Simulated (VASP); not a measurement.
Write the native input for VASP 6.6.1 that does the following.

| Item | Value |
| --- | --- |
| Task | single point |
| Functional | PBE |
| Potentials or basis | VASP PAW PBE potentials, release 64 (Ca_sv, O) |
| Cutoff | 600 eV |
| k mesh | 14 × 14 × 14 |
| Occupations | gaussian, width 0.02 eV |
| Spin | no spin polarisation |
| Dipole correction | no |
| Further INCAR settings | ALGO = Normal; EDIFF = 1e-06; NBANDS = 15 |

The structure of CaO lies in POSCAR:

```
CaO
1.0
    0.0000000000      2.1568578330      2.1568578330
    2.1568578330      0.0000000000      2.1568578330
    2.1568578330      2.1568578330      0.0000000000
Ca O
1 1
Direct
    0.0000000000      0.0000000000      0.0000000000
    0.5000000000      0.5000000000      0.5000000000
```

These files were run (other wordings do the same):

INCAR

```
PREC = Accurate
ENCUT = 600
EDIFF = 1E-6
ISMEAR = 0
SIGMA = 0.02
LREAL = False
LASPH = True
NELM = 120
ALGO = Normal
ISIF = 2
LWAVE = False
LCHARG = False
GGA = PE
NBANDS = 15
GGA_COMPAT = False
```

KPOINTS

```
regular mesh
0
Gamma
  14 14 14
```

Potentials or basis: VASP PAW PBE potentials, release 64 (Ca_sv, O).

Launch:

```bash
$ cat potpaw_PBE.64/Ca_sv/POTCAR potpaw_PBE.64/O/POTCAR > POTCAR
$ mpirun -np 1 vasp_std > vasp.out
```

Results of the run:

| Item | Value |
| --- | --- |
| Pressure | 77.1 GPa |
| Band gap on the k mesh | 3.23 eV (least direct gap 3.40 eV) |

Caveat: the cell stands under pressure.

Run time: 19 s on 1 thread of Intel(R) Xeon(R) Processor (Emerald Rapids), with other jobs on the host, peak memory 0.17 GiB.
